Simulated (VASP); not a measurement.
A run of VASP 6.6.1 is set up as follows.

Contents of INCAR:

```
PREC = Accurate
ENCUT = 520
EDIFF = 1E-6
ISMEAR = 0
SIGMA = 0.05
LREAL = Auto
LASPH = True
NELM = 150
ALGO = Normal
ISIF = 2
LWAVE = False
LCHARG = True
ISPIN = 2
MAGMOM = 0 0 0 0 0 0 0.2 0 0 0 0 0 0 0 0 0 0 0 0 0 0 0 0 0 0 0 0.2 0 0 0 0 0 0 0 0 0 0 0 0 0.2 0.2
LORBIT = 11
GGA = PE
LELF = True
LVHAR = True
NBANDS = 206
NELECT = 352.0
LUSENCCL = False
```

The input KPOINTS:

```
Automatic mesh
0
Gamma
  3 3 3
```

POSCAR

```
Ga16HO24
1.0
   -4.9973980000     -2.8852490000      4.4835500000
    4.9973980000     -2.8852490000      4.4835500000
    0.0000000000      5.7704990000      4.4835500000
Ga O H
16 24 1
Direct
    0.8535403000      0.3565279276      0.3545499860
    0.3581640921      0.8481826585      0.3516525691
    0.3642681632      0.3564165377      0.8521157871
    0.8485215956      0.8521924902      0.8521542414
    0.6426508673      0.1431291353      0.1426247927
    0.1407602362      0.6435684504      0.1412471995
    0.1469938242      0.1440864755      0.6208762230
    0.6401436554      0.6478289908      0.6374842091
    0.1507534708      0.1450334287      0.1624866468
    0.6456284199      0.6445516347      0.1406566329
    0.6409338229      0.1399162786      0.6396774530
    0.1417267632      0.6417968120      0.6427979711
    0.3613899205      0.3635461226      0.3552594286
    0.8557348028      0.8555921844      0.3523679999
    0.8410409583      0.3608590150      0.8498271091
    0.3534516518      0.8573392180      0.8551469549
    0.7474365014      0.4010952391      0.0955020347
    0.2470150578      0.9016623084      0.0966011599
    0.2478489222      0.3975274256      0.6002064798
    0.7470384677      0.8999449178      0.5950373190
    0.9028967963      0.0985414944      0.2518569871
    0.4016347376      0.6003219638      0.2453570685
    0.3952359062      0.1015225089      0.7480726294
    0.8999756489      0.5991110547      0.7476248892
    0.5989652424      0.2503503509      0.3989407753
    0.0976806487      0.7504674143      0.4015914353
    0.0769128132      0.2327043408      0.9159808564
    0.5942770854      0.7473734268      0.8980595480
    0.2630889937      0.0947574856      0.3956229775
    0.7484154674      0.5987023796      0.3981037312
    0.7432281045      0.0969953467      0.8981575370
    0.2428675693      0.5916122160      0.8988859617
    0.3992317168      0.2523403051      0.0946560570
    0.8998832253      0.7501003816      0.0950697062
    0.9026714538      0.2500274949      0.5980142484
    0.3956731183      0.7498979636      0.5982621080
    0.0991906374      0.4015718295      0.2535864569
    0.5987429331      0.9009949942      0.2470627287
    0.5985448804      0.4032894543      0.7406839697
    0.0931424797      0.9133078769      0.7542310571
    0.0482174653      0.1041739401      0.8950867465
```

Potentials or basis: VASP PAW PBE potentials, release 64 (Ga_d, O, H).

Command:

```sh
$ cat potpaw_PBE.64/Ga_d/POTCAR potpaw_PBE.64/O/POTCAR potpaw_PBE.64/H/POTCAR > POTCAR
$ mpirun -np 1 vasp_std > vasp.out
```

(1) Predict the net moment.

(2) Estimate the largest force.

## Answers

(1) 0.00 μB per cell.

(2) 0.157 eV/Å.

Caveat: the cell carries a net charge on a neutralising background, which shifts energy and pressure.

Time and hardware: the PBE single point behind this (41 atoms in its input) took 22 min of wall time on one NVIDIA H100 GPU, with one MPI rank of AMD EPYC 7R13 (Zen 3). The host and GPU were shared with other jobs, which can slow a run.
